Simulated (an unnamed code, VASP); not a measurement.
## One calculation of Pt, two programs

File INCAR:

```
PREC = Accurate
ENCUT = 520
EDIFF = 1E-6
ISMEAR = 0
SIGMA = 0.15
LREAL = F
LASPH = T
NELM = 60
ALGO = Fast
ISIF = 2
LWAVE = F
LCHARG = T
GGA = PS
LELF = T
LVHAR = T
NBANDS = 17
```

Contents of KPOINTS:

```
Automatic mesh
0
Gamma
  24 24 14
```

File POSCAR:

```
Pt
1.0
    2.7796730121      0.0000000000      0.0000000000
   -1.3898365060      2.3128647979      0.0000000000
    0.0000000000      0.0000000000      4.7068056347
Pt
2
Direct
    0.6666666667      0.3333333333      0.7500000000
    0.3333333333      0.6666666667      0.2500000000
```

Input for the unnamed code:

```yaml
crystal:
  lattice:
    - [2.7796730121, 0.0, 0.0]
    - [-1.389836506, 2.3128647979, 0.0]
    - [0.0, 0.0, 4.7068056347]
  atoms:
    - { symbol: Pt, position: [0.6666666667, 0.3333333333, 0.75] }
    - { symbol: Pt, position: [0.3333333333, 0.6666666667, 0.25] }
basis:
  ecutwfc: 420
kpoints:
  mp_grid: { grid: [24, 24, 14] }
hamiltonian:
  xc: pbesol
scf:
  occupations: { method: gaussian, width: 0.15 }
output:
  forces: true
  stress: true
  eigenvalues: true
```

Change from the starting cell: strain +0.0200 x Voigt [1, -1, 0, 0, 0, 0], atoms carried along.

Alike in both runs: task single point; functional PBEsol; k mesh 24 × 24 × 14; occupations gaussian, width 0.15 eV; no spin polarisation.

```csv
,VASP,unnamed code
version,VASP 6.6.1,unnamed code
potentials or method,"VASP PAW PBE potentials, release 64 (Pt)","scalar-relativistic, plane waves, PAW"
plane-wave cutoff (eV),520,420
valence electrons in the cell,20,36
```

The unnamed code gave:

```
gap on the k mesh at the Fermi level (eV)                     : none
pressure (GPa)                                                : 0.6
traceless stress, the component that is largest in VASP (GPa) : 5.29
rms of the force components (eV/Å)                            : 0.018
```

Estimate VASP's values.

gap on the k mesh at the Fermi level (eV): none; pressure (GPa): 0.2; traceless stress, the component that is largest in VASP (GPa): 5.31; rms of the force components (eV/Å): 0.018.

VASP's potentials were made for PBE, not for PBEsol. Atom by atom the forces differ by 0.000 eV/Å (rms over components). A gap of «none» marks a metal or a gap that the smearing closes. The functional is the same, so the differences come from potentials, cutoffs and numerics. VASP's potentials hold 20 valence electrons a cell and the unnamed code's 36, so a difference there can come from the potentials and not from the codes.

Spin-orbit coupling is off throughout.

Run times:

- unnamed code: 51 s of wall time on 1 thread of an Arm Neoverse N1, started by `dft run input.yaml --threads 1 --pin off --max-ram 2560MiB --backend cpu --events-out ev --progress --plain --runs-dir out`.

Each time is that of a single run on a host shared with other jobs, which can slow it. A time includes anything else that the run computed. The unnamed code was a development build. These times show the scale of the cost.
